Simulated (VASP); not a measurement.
CuPd4: single point with RPBE

System: CuPd4, a slab with vacuum.

```
Pd Cu
1.0
     2.81391    0.00000    0.00000
    -1.40696    2.43692    0.00000
     0.00000    0.00000   25.89265
Pd Cu
4 1
Direct
  0.66667 0.33333 0.32828
  0.33333 0.66667 0.41701
  0.00000 0.00000 0.50575
  0.66667 0.33333 0.59544
  0.33333 0.66667 0.67583
```

- Program: VASP 6.6.1
- Task: single point
- Functional: RPBE
- Potentials or basis: VASP PAW PBE potentials, release 64 (Pd, Cu)
- Cutoff: 520 eV
- k mesh: 12 × 12 × 1
- Occupations: gaussian, width 0.1 eV
- Spin: no spin polarisation
- Dipole correction: yes
- Further INCAR settings: ALGO = Normal; EDIFF = 1e-06; NBANDS = 34; NELMDL = -8

- Largest force: 0.020 eV/Å
- Band gap on the k mesh: zero (an odd number of electrons rules out a gap without spin polarisation)

Forces on the atoms (eV/Å):
```
Pd   0.000  0.000 -0.017
Pd   0.000  0.000  0.020
Pd   0.000  0.000 -0.004
Pd   0.000  0.000 -0.009
Cu   0.000  0.000  0.010
```

Levels at points of the mesh, in eV from the Fermi level:
| k point | band 23 | band 24 | band 25 | band 26 | band 27 | band 28 |
| --- | --- | --- | --- | --- | --- | --- |
| (0.00, 0.00, 0.00) | -1.07 | -0.87 | -0.87 | -0.45 | -0.45 | -0.09 |
| (0.50, 0.00, 0.00) | 0.06 | 0.17 | 0.30 | 1.29 | 2.40 | 2.66 |

Wall time 5.1 min on 1 thread of Intel Xeon 8481C, with other jobs on the host, peak memory 0.38 GiB.

Caveat: the PAW data sets were made with another functional, which shifts forces and pressure a little.
